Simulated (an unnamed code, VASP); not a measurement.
## One calculation of HfSeS4, two programs

```
Hf Se S
1.0
     4.18680    0.00000    0.00000
     0.00000    4.18680    0.00000
     0.00000    0.00000    7.35857
Hf Se S
1 1 4
Direct
  0.00000 0.00000 0.00000
  0.50000 0.50000 0.50000
  0.50000 0.00000 0.00000
  0.00000 0.50000 0.00000
  0.00000 0.00000 0.27370
  0.00000 0.00000 0.72630
```

Change from the starting cell: species swapped into the AlTlF4 type (P4/mmm, No. 123).

Alike in both runs: task relaxation of cell and atoms; functional PBE; k mesh 4 × 4 × 4; occupations gaussian, width 0.1 eV; no spin polarisation.

```csv
,VASP,unnamed code
version,VASP 6.6.1,unnamed code
potentials or method,"VASP PAW PBE potentials, release 64 (Hf_pv, Se, S), cutoff 600 eV","scalar-relativistic, plane waves, PAW"
valence electrons in the cell,40,66
```

|  | VASP | unnamed code | unnamed code less VASP |
| --- | --- | --- | --- |
| gap on the k mesh at the Fermi level, each at its own relaxed structure (eV) | none | none | - |
| relaxed volume (Å³/atom) | 27.82 | 27.85 | +0.025 |
| relaxed cell length with the largest relative difference (Å) | 7.186 | 7.215 | +0.0286 |

A gap of «none» marks a metal or a gap that the smearing closes. VASP's potentials hold 40 valence electrons a cell and the unnamed code's 66, so a difference there can come from the potentials and not from the codes.

The k mesh is coarse, so the values compare programs but aren't converged. Spin-orbit coupling is off throughout. Noted on VASP's run: the volume moved by over 15 %.

How long it took:

|  | VASP | unnamed code |
| --- | --- | --- |
| wall time | not given | 79 s |
| run on | 1 core | 1 thread |
| processor | Intel Xeon 6975P-C | Intel Xeon Platinum 8375C (Ice Lake) |
| launch command | `mpirun -np 1 vasp_std > vasp.out` | `dft run input.yaml --threads 1 --pin off --max-ram 2560MiB --backend cpu --events-out ev --progress --plain --runs-dir out` |

Each run was timed once on a host shared with other jobs, which can slow it. The unnamed code's time covers its whole relaxation, of 11 steps. The unnamed code was a development build.
